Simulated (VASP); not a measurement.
The system is Ca2YAlC6N6.

```
Ca Y Al C N
1.0
     0.00000    5.23850    5.23850
     5.23850    0.00000    5.23850
     5.23850    5.23850    0.00000
Ca Y Al C N
2 1 1 6 6
Direct
  0.25000 0.25000 0.25000
  0.75000 0.75000 0.75000
  0.00000 0.00000 0.00000
  0.50000 0.50000 0.50000
  0.79899 0.20101 0.20101
  0.20101 0.79899 0.20101
  0.20101 0.20101 0.79899
  0.20101 0.79899 0.79899
  0.79899 0.20101 0.79899
  0.79899 0.79899 0.20101
  0.68732 0.31268 0.31268
  0.31268 0.68732 0.31268
  0.31268 0.31268 0.68732
  0.31268 0.68732 0.68732
  0.68732 0.31268 0.68732
  0.68732 0.68732 0.31268
```

- Program: VASP 6.6.1
- Task: relaxation of cell and atoms
- Functional: PBE
- Potentials or basis: VASP PAW PBE potentials, release 64 (Ca_sv, Y_sv, Al, C, N)
- Cutoff: 600 eV
- k mesh: 4 × 4 × 4
- Occupations: gaussian, width 0.1 eV
- Spin: no spin polarisation

At the start: pressure 13.4 GPa; volume 17.97 Å³/atom.

How do energy, volume and symmetry change on relaxing?

Over 28 steps the energy falls by 292.5 meV/atom and the volume is 22.06 Å³/atom (+22.8 %); space group Fm-3m (No. 225, to 0.1 Å) before and after.

Step by step:
| step | energy change (eV) | largest force (eV/Å) | pressure (GPa) | volume (Å³) |
| --- | --- | --- | --- | --- |
| 1 | 0.0000 | 3.5337 | 13.43 | 287.51 |
| 2 | 0.1569 | 9.3117 | -9.91 | 354.84 |
| 3 | -2.1940 | 6.6615 | -0.89 | 317.35 |
| 4 | -4.3294 | 2.0603 | -0.49 | 340.18 |
| 5 | -4.5686 | 1.0768 | 0.42 | 350.34 |
| 6 | -4.5700 | 1.2519 | 0.51 | 351.23 |
| 7 | -4.6305 | 0.4284 | -0.92 | 356.31 |
| 8 | -4.6314 | 0.5427 | -1.11 | 357.03 |
| 9 | -4.6539 | 0.1556 | -0.81 | 357.84 |
| 10 | -4.6597 | 0.3227 | -0.57 | 358.48 |
| 11 | -4.6672 | 0.1391 | -0.77 | 357.79 |
| 12 | -4.6673 | 0.1763 | -0.80 | 357.70 |
| 13 | -4.6731 | 0.0741 | -0.36 | 355.90 |
| 14 | -4.6733 | 0.1314 | -0.25 | 355.49 |
| 15 | -4.6746 | 0.0814 | -0.26 | 354.81 |
| 16 | -4.6751 | 0.2161 | -0.28 | 353.92 |
| 17 | -4.6756 | 0.1920 | -0.21 | 353.55 |
| 18 | -4.6766 | 0.1197 | -0.01 | 352.44 |
| 19 | -4.6766 | 0.0992 | 0.05 | 352.12 |
| 20 | -4.6769 | 0.0826 | 0.05 | 352.18 |
| 21 | -4.6775 | 0.0919 | 0.06 | 352.33 |
| 22 | -4.6782 | 0.1498 | 0.08 | 352.63 |
| 23 | -4.6784 | 0.1241 | 0.04 | 352.69 |
| 24 | -4.6789 | 0.0480 | -0.05 | 352.87 |
| 25 | -4.6787 | 0.1259 | -0.25 | 353.23 |
| 26 | -4.6790 | 0.0510 | -0.12 | 353.00 |
| 27 | -4.6791 | 0.0421 | -0.12 | 352.99 |
| 28 | -4.6792 | 0.0172 | -0.11 | 352.97 |

Final structure:
```
CELL_PARAMETERS angstrom
0.00000 5.60923 5.60923
5.60923 0.00000 5.60923
5.60923 5.60923 0.00000
ATOMIC_POSITIONS crystal
Ca 0.25000 0.25000 0.25000
Ca 0.75000 0.75000 0.75000
Y 0.00000 0.00000 0.00000
Al 0.50000 0.50000 0.50000
C 0.77808 0.22192 0.22192
C 0.22192 0.77808 0.22192
C 0.22192 0.22192 0.77808
C 0.22192 0.77808 0.77808
C 0.77808 0.22192 0.77808
C 0.77808 0.77808 0.22192
N 0.67274 0.32726 0.32726
N 0.32726 0.67274 0.32726
N 0.32726 0.32726 0.67274
N 0.32726 0.67274 0.67274
N 0.67274 0.32726 0.67274
N 0.67274 0.67274 0.32726
```

Caveat: the volume moved by over 15 % at a fixed basis, so the end points are rough.

Timing: the PBE cell relaxation behind this (16 atoms in its input) needed 90 min on one MPI rank of Intel Xeon Platinum 8488C (Sapphire Rapids). Launch command: `mpirun -np 1 vasp_std > vasp.out`. The host was shared, so the time is rough.
